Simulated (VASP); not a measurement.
Crystal: LiSb3.

```xyz
4
Lattice="4.6810 0.0000 0.0000 0.0000 4.6810 0.0000 0.0000 0.0000 4.6810" Properties=species:S:1:pos:R:3 pbc="T T T"
Li    0.0000    0.0000    0.0000
Sb    2.3405    0.0000    2.3405
Sb    0.0000    2.3405    2.3405
Sb    2.3405    2.3405    0.0000
```

Base run:

| Quantity | Value |
| --- | --- |
| Program | VASP 6.6.1 |
| Functional | PBE |
| Potentials or basis | VASP PAW PBE potentials, release 64 (Li_sv, Sb) |
| Cutoff | 750 eV |
| k mesh | 4 × 4 × 4 |
| Occupations | fermi-dirac, width 0.1 eV |
| Spin | no spin polarisation |

Its results: band gap on the k mesh zero (bands 9 and 10 overlap by 2.27 eV); pressure 0.1 GPa.

Task: The run is repeated on the same cell with these changes: k mesh from 4 × 4 × 4 to 2 × 2 × 2. What comes out?

Result: Band gap on the k mesh zero (bands 9 and 10 overlap by 1.83 eV); pressure 1.4 GPa.

Caveats: some runs use coarse meshes; spin-orbit coupling is left out, which moves the levels of the heavy elements.

Cost: of two timed runs behind this (PBE single point; inputs of 4 atoms), the shorter took 16 s of wall time and the longer 30 s, on one MPI rank of Intel Xeon 8481C. Launch command: `mpirun -np 1 vasp_std > vasp.out`. The hosts were shared, so the times are rough.
